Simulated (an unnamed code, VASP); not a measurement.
Hf3SnS4: VASP beside the unnamed code

```
CELL_PARAMETERS angstrom
-3.28834 3.28834 3.28834
3.28834 -3.28834 3.28834
3.28834 3.28834 -3.28834
ATOMIC_POSITIONS crystal
Hf 0.00000 0.50000 0.50000
Hf 0.50000 0.00000 0.50000
Hf 0.50000 0.50000 0.00000
Sn 0.00000 0.00000 0.00000
S 0.50000 0.50000 0.50000
S 0.00000 0.00000 0.50000
S 0.00000 0.50000 0.00000
S 0.50000 0.00000 0.00000
```

Alike in both runs: functional PBE; k mesh 3 × 3 × 3; occupations gaussian, width 0.15 eV; no spin polarisation.

The unnamed code relaxed the structure, and its values are those at the end. VASP's run is a single point on that final structure, the one shown.

|  | VASP | unnamed code |
| --- | --- | --- |
| version | VASP 6.6.1 | unnamed code |
| potentials or method | VASP PAW PBE potentials, release 64 (Hf_pv, Sn_d, S) | scalar-relativistic, plane waves, PAW |
| plane-wave cutoff (eV) | 500 | 420 |
| valence electrons in the cell | 68 | 116 |

|  | VASP | unnamed code | unnamed code less VASP |
| --- | --- | --- | --- |
| gap on the k mesh at the Fermi level (eV) | none | none | - |
| pressure (GPa) | -1.3 | -0.6 | +0.71 |

A gap of «none» marks a metal or a gap that the smearing closes. VASP's potentials hold 68 valence electrons a cell and the unnamed code's 116, so a difference there can come from the potentials and not from the codes.

The k mesh is coarse, so the values compare programs but aren't converged. Spin-orbit coupling is off throughout.

Time and hardware:

- unnamed code: 22 s of wall time on 1 thread of an Intel Xeon at 2.7 GHz, started by `dft run input.yaml --threads 1 --pin off --max-ram 2560MiB --backend cpu --events-out ev --progress --plain --runs-dir out`.

Each run was timed once on a shared host, so it is rough. The unnamed code's time covers its whole relaxation, of 5 steps. The unnamed code was a development build. These times show the scale of the cost.
